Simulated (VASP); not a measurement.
# MgS (I4/mmm) in VASP: single point with PBE

Aim: the single point of MgS with PBE.

Everything below comes from runs of VASP 6.6.1. Logs are shortened: lines on timing, memory, paths and dates and some standing lists are left out, and cuts for length are marked.

## 1. The cell of the first run

It takes space group I4/mmm (No. 139, tetragonal). The conventional cell has a = 3.941 Å, b = 3.941 Å, c = 4.969 Å, α = 90.00°, β = 90.00°, γ = 90.00°. Within 3.3 Å of Mg (site symmetry 4/mmm) lie 6 S at 2.48 to 2.79 Å. S (site symmetry 4/mmm) has 6 Mg at 2.48 to 2.79 Å within 3.3 Å.

## 2. Single point, PBE

The input, INCAR:

```
SYSTEM = MgS
PREC     = Accurate       ! precision mode
ENCUT    = 600            ! plane-wave cutoff, eV
EDIFF    = 1E-6           ! SCF threshold, eV
ISMEAR   = 0              ! smearing method
SIGMA    = 0.1            ! smearing width, eV
LREAL    = .FALSE.        ! projectors in reciprocal space
LASPH    = .TRUE.         ! aspherical terms in the spheres
NELM     = 120            ! most SCF steps
ALGO     = Normal         ! electronic algorithm
ISIF     = 2              ! what is computed and relaxed
LWAVE    = .FALSE.        ! write WAVECAR
LCHARG   = .FALSE.        ! write CHGCAR
GGA      = PE             ! functional
NBANDS   = 16             ! bands
GGA_COMPAT= .FALSE.
```

The input, KPOINTS:

```
Automatic mesh
0
G
  4 4 4
  0 0 0
```

The input, POSCAR:

```
MgS
1.0
    3.9414296006      0.0000000000      0.0000000000
    0.0000000000      3.9414296006      0.0000000000
    0.0000000000      0.0000000000      4.9693479932
Mg S
2 2
Direct
    0.0000000000      0.0000000000      0.0000000000
    0.5000000000      0.5000000000      0.5000000000
    0.5000000000      0.5000000000      0.0000000000
    0.0000000000      0.0000000000      0.5000000000
```

Potentials or basis: VASP PAW PBE potentials, release 64 (Mg, S).

On the command line:

```
$ cat potpaw_PBE.64/Mg/POTCAR potpaw_PBE.64/S/POTCAR > POTCAR
$ mpirun -np 1 vasp_std > vasp.out
```

OUTCAR:

```text
SYSTEM = MgS
   PREC = Accurate
   ENCUT = 600
   EDIFF = 1E-6
   ISMEAR = 0
   LREAL = .FALSE.
   LASPH = .TRUE.
   NELM = 120
   ISIF = 2
   GGA = PE

 ion  position               nearest neighbor table
   1  0.000  0.000  0.000-   4 2.48   4 2.48   3 2.79   3 2.79   3 2.79   3 2.79
   2  0.500  0.500  0.500-   3 2.48   3 2.48   4 2.79   4 2.79   4 2.79   4 2.79
   3  0.500  0.500  0.000-   2 2.48   2 2.48   1 2.79   1 2.79   1 2.79   1 2.79
   4  0.000  0.000  0.500-   1 2.48   1 2.48   2 2.79   2 2.79   2 2.79   2 2.79

  LATTYP: Found a simple tetragonal cell.
 ALAT       =     3.9414296006
 C/A-ratio  =     1.2607983642

  Lattice vectors:

 A1 = (   3.9414296006,   0.0000000000,   0.0000000000)
 A2 = (   0.0000000000,   3.9414296006,   0.0000000000)
 A3 = (   0.0000000000,   0.0000000000,   4.9693479932)

Analysis of symmetry for initial positions (statically):
=====================================================================
 Subroutine PRICEL returns following result:

  LATTYP: Found a body centered tetragonal cell.
 ALAT       =     3.9414296006
 C/A-ratio  =     1.2607983642

  Lattice vectors:

 A1 = (  -1.9707148003,  -1.9707148003,  -2.4846739966)
 A2 = (   1.9707148003,   1.9707148003,  -2.4846739966)
 A3 = (   1.9707148003,  -1.9707148003,   2.4846739966)

   2 primitive cells build up your supercell.

 Routine SETGRP: Setting up the symmetry group for a
 simple tetragonal supercell.

 Subroutine GETGRP returns: Found 16 space group operations
 (whereof 16 operations were pure point group operations)
 out of a pool of 16 trial point group operations.

The static configuration has the point symmetry D_4h.

Analysis of symmetry for dynamics (positions and initial velocities):
=====================================================================
 Subroutine PRICEL returns following result:

  LATTYP: Found a body centered tetragonal cell.
 ALAT       =     3.9414296006
 C/A-ratio  =     1.2607983642

  Lattice vectors:

 A1 = (  -1.9707148003,  -1.9707148003,  -2.4846739966)
 A2 = (   1.9707148003,   1.9707148003,  -2.4846739966)
 A3 = (   1.9707148003,  -1.9707148003,   2.4846739966)

   2 primitive cells build up your supercell.

 Routine SETGRP: Setting up the symmetry group for a
 simple tetragonal supercell.

 Subroutine GETGRP returns: Found 16 space group operations
 (whereof 16 operations were pure point group operations)
 out of a pool of 16 trial point group operations.

The dynamic configuration has the point symmetry D_4h.

 Subroutine INISYM returns: Found 16 space group operations
 (whereof 16 operations are pure point group operations),
 and found     2 'primitive' translations

----------------------------------------------------------------------------------------

                                     Primitive cell

  volume of cell :      38.5991

  direct lattice vectors                    reciprocal lattice vectors
    -1.970714800 -1.970714800 -2.484673997     0.000000000 -0.253715048 -0.201233643
     1.970714800  1.970714800 -2.484673997     0.253715048  0.000000000 -0.201233643
     1.970714800 -1.970714800  2.484673997     0.253715048 -0.253715048  0.000000000

  length of vectors
     3.733770014  3.733770014  3.733770014     0.323830673  0.323830673  0.358807262

  position of ions in fractional coordinates (direct lattice)
     0.000000000  0.000000000  0.000000000
     0.500000000  0.500000000  0.000000000

  ion indices of the primitive-cell ions
   primitive index   ion index
                 1           1
                 2           4

----------------------------------------------------------------------------------------

 KPOINTS: Automatic mesh

Automatic generation of k-mesh.
 Grid dimensions read from file:
 generate k-points for:    4    4    4

 Generating k-lattice:

  Cartesian coordinates                     Fractional coordinates (reciprocal lattice)
     0.063428762  0.000000000  0.000000000     0.250000000  0.000000000  0.000000000
     0.000000000  0.063428762  0.000000000     0.000000000  0.250000000  0.000000000
     0.000000000  0.000000000  0.050308411     0.000000000  0.000000000  0.250000000

  Length of vectors
     0.063428762  0.063428762  0.050308411

  Shift w.r.t. Gamma in fractional coordinates (k-lattice)
     0.000000000  0.000000000  0.000000000

 Subroutine IBZKPT returns following result:
 ===========================================

 Found     18 irreducible k-points:

 Following reciprocal coordinates:
            Coordinates               Weight
  0.000000  0.000000  0.000000      1.000000
  0.250000  0.000000  0.000000      4.000000
  0.500000  0.000000  0.000000      2.000000
  0.250000  0.250000  0.000000      4.000000
  0.500000  0.250000  0.000000      4.000000
  0.500000  0.500000  0.000000      1.000000
[... 10 lines left out ...]
  0.500000  0.250000  0.500000      4.000000
  0.500000  0.500000  0.500000      1.000000
   k-points           NKPTS =     18   k-points in BZ     NKDIM =     18   number of bands    NBANDS=     16
   number of dos      NEDOS =    301   number of ions     NIONS =      4
   total plane-waves  NPLWV =  40960
   dimension x,y,z NGX =    32 NGY =   32 NGZ =   40
   dimension x,y,z NGXF=    64 NGYF=   64 NGZF=   80
   ions per type =               2   2
   NGX,Y,Z   is equivalent  to a cutoff of  13.50, 13.50, 13.38 a.u.
   NGXF,Y,Z  is equivalent  to a cutoff of  26.99, 26.99, 26.76 a.u.
 SYSTEM =  MgS
   PREC   = accura    normal or accurate (medium, high low for compatibility)
   ISTART =      0    job   : 0-new  1-cont  2-samecut
   ICHARG =      2    charge: 1-file 2-atom 10-const
   ISPIN  =      1    spin polarized calculation?
   LNONCOLLINEAR =      F non collinear calculations
   LSORBIT =      F    spin-orbit coupling
   LASPH  =      T    aspherical Exc in radial PAW
   ENCUT  =  600.0 eV  44.10 Ry    6.64 a.u.   7.87  7.87  9.93*2*pi/ulx,y,z
   NELM   =    120;   NELMIN=  2; NELMDL= -5     # of ELM steps
   EDIFF  = 0.1E-05   stopping-criterion for ELM
   LREAL  =      F    real-space projection
   EDIFFG = 0.1E-04   stopping-criterion for IOM
   NSW    =      0    number of steps for IOM
   IBRION =     -1    ionic relax: 0-MD 1-quasi-New 2-CG
   NFREE  =      0    steps in history (QN), initial steepest desc. (CG)
   ISIF   =      2    stress and relaxation
   ISYM   =      2    0-nonsym 1-usesym 2-fastsym
   POTIM  = 0.5000    time-step for ionic-motion
   TEBEG  =    0.0;   TEEND  =   0.0 temperature during run
   PSTRESS=    0.0 pullay stress
   NELECT =      16.0000    total number of electrons
   NUPDOWN=      -1.0000    fix difference up-down
   EMIN   =  10.00;   EMAX   =-10.00  energy-range for DOS
   EFERMI =   0.00;   METHOD = LEGACY
   ISMEAR =     0;   SIGMA  =   0.10  broadening in eV -4-tet -1-fermi 0-gaus
   EFERMI_NEDOS =   21; number of points for ismear=-14 and -15
   IALGO  =     38    algorithm
   IMIX   =      4    mixing-type and parameters
     AMIX     =   0.40;   BMIX     =  1.00
     AMIX_MAG =   1.60;   BMIX_MAG =  1.00
  volume/ion in A,a.u.               =      19.30       130.24
  Fermi-wavevector in a.u.,A,eV,Ry     =   0.968826  1.830816 12.770756  0.938624
  Thomas-Fermi vector in A             =   2.098828
   LORBIT       =      0    0 simple, 1 ext, 2 COOP (PROOUT), +10 PAW based schemes
   GGA     = PE    functional components
   LHFCALC =     F    Hartree Fock is set to
   AEXX    =    0.0000 exact exchange contribution
   IVDW    =     0    specifies the selected vdW correction
   LEPSILON=     F    determine dielectric tensor
   LRPA    =     F    only Hartree local field effects (RPA)
 non-spin polarized calculation
 Gauss-broadening in eV      SIGMA  =   0.10
  energy-cutoff  :      600.00
  volume of cell :       77.20
 maximum number of plane-waves:      2604
 NGX is ok and might be reduce to    32

 number of electron      16.0000002 magnetization

 Free energy of the ion-electron system (eV)
  ---------------------------------------------------
  ext. energy  EPLUGINS =         0.00000000
  ---------------------------------------------------
  free energy    TOTEN  =       -16.74326819 eV

  energy without entropy =      -16.74326819  energy(sigma->0) =      -16.74326819

 E-fermi :   3.5482     XC(G=0):  -9.2950

 val. band max:        3.1072435910   @ k =   0.0000   0.0000   0.0000
 cond. band min:       5.3538578308   @ k =   0.0000   0.0000   0.0000
 fundamental gap:      2.2466142398
 Fermi energy:         3.5482094843

 k-point     1 :       0.0000    0.0000    0.0000
  band No.  band energies     occupation
      1      -9.2670      2.00000
      2      -7.6792      2.00000
      3      -0.7274      2.00000
      4       1.1597      2.00000
      5       1.1597      2.00000
      6       2.5343      2.00000
[... 8 lines left out ...]
     15      12.4309      0.00000
     16      13.7313      0.00000

 k-point     2 :       0.2500    0.0000    0.0000
  band No.  band energies     occupation
      1      -8.9639      2.00000
      2      -7.7848      2.00000
      3      -0.3289      2.00000
      4       0.1938      2.00000
      5       1.4486      2.00000
      6       1.4730      2.00000
[... 8 lines left out ...]
     15      11.2088      0.00000
     16      12.2893      0.00000

 k-point     3 :       0.5000    0.0000    0.0000
  band No.  band energies     occupation
      1      -8.2783      2.00000
      2      -8.2783      2.00000
      3      -0.0286      2.00000
      4      -0.0286      2.00000
      5       0.7400      2.00000
      6       0.7400      2.00000
[... 8 lines left out ...]
     15      10.8904      0.00000
     16      10.8904      0.00000
[... 248 lines left out ...]
 k-point    17 :       0.5000    0.2500    0.5000
  band No.  band energies     occupation
      1      -8.0554      2.00000
      2      -8.0554      2.00000
      3      -0.9876      2.00000
      4      -0.9876      2.00000
      5       1.1109      2.00000
      6       1.1109      2.00000
[... 8 lines left out ...]
     15      11.9216      0.00000
     16      11.9216      0.00000

 k-point    18 :       0.5000    0.5000    0.5000
  band No.  band energies     occupation
      1      -7.9240      2.00000
      2      -7.9240      2.00000
      3       0.2613      2.00000
      4       0.2613      2.00000
      5       0.2613      2.00000
      6       0.2613      2.00000
[... 8 lines left out ...]
     15      11.4988      0.00000
     16      11.4988      0.00000

------------------------ aborting loop because EDIFF is reached ----------------------------------------

  FORCE on cell =-STRESS in cart. coord.  units (eV):
  Direction    XX          YY          ZZ          XY          YZ          ZX
  --------------------------------------------------------------------------------------
  -------------------------------------------------------------------------------------
  Total       -2.9531841     -2.9531841      1.1833636      0.0000000     -0.0000000      0.0000000
  in kB      -61.2906381    -61.2906381     24.5596299      0.0000000     -0.0000000      0.0000000
  external PRESSURE =     -32.6738821 kB  Pullay stress =       0.0000000 kB

 VOLUME and BASIS-vectors are now :
 -----------------------------------------------------------------------------
  energy-cutoff  :      600.00
  volume of cell :       77.20
      direct lattice vectors                 reciprocal lattice vectors
     3.941429601  0.000000000  0.000000000     0.253715048  0.000000000  0.000000000
     0.000000000  3.941429601  0.000000000     0.000000000  0.253715048  0.000000000
     0.000000000  0.000000000  4.969347993     0.000000000  0.000000000  0.201233643

 POSITION                                       TOTAL-FORCE (eV/Angst)
 -----------------------------------------------------------------------------------
      0.00000      0.00000      0.00000        -0.000000     -0.000000      0.000000
      1.97071      1.97071      2.48467         0.000000      0.000000      0.000000
      1.97071      1.97071      0.00000         0.000000      0.000000     -0.000000
      0.00000      0.00000      2.48467        -0.000000     -0.000000      0.000000
 -----------------------------------------------------------------------------------
    total drift:                                0.000000     -0.000000     -0.000000

  FREE ENERGIE OF THE ION-ELECTRON SYSTEM (eV)
  ---------------------------------------------------
  free  energy   TOTEN  =       -16.7432681926 eV

  energy  without entropy=      -16.7432681926  energy(sigma->0) =      -16.74326819
```

Wall time 16 s (1 thread of Intel Xeon (Emerald Rapids), shared host); peak memory 0.19 GiB.

What came out:

* Free energy: -16.7433 eV
* Pressure: -3.3 GPa
* Band gap on the k mesh: 2.25 eV

Levels at points of the mesh, in eV from the valence-band top:
```csv
k point,band 6,band 7,band 8,band 9,band 10,band 11
"(0.00, 0.00, 0.00)",-0.57,0.00,0.00,2.25,2.88,4.23
"(0.50, 0.00, 0.00)",-2.37,-0.87,-0.87,5.05,5.05,6.74
"(0.50, 0.50, 0.00)",-1.97,-1.04,-1.04,2.67,2.67,4.68
"(0.00, 0.00, 0.50)",-1.13,-1.13,-1.13,4.83,4.83,5.65
"(0.50, 0.00, 0.50)",-0.80,-0.59,-0.59,4.13,4.13,6.09
"(0.50, 0.50, 0.50)",-2.85,-2.80,-2.80,5.41,5.41,7.93
```

Caveat: the stress differs along the axes, from -6 to 2 GPa. A k mesh can miss the band edges.
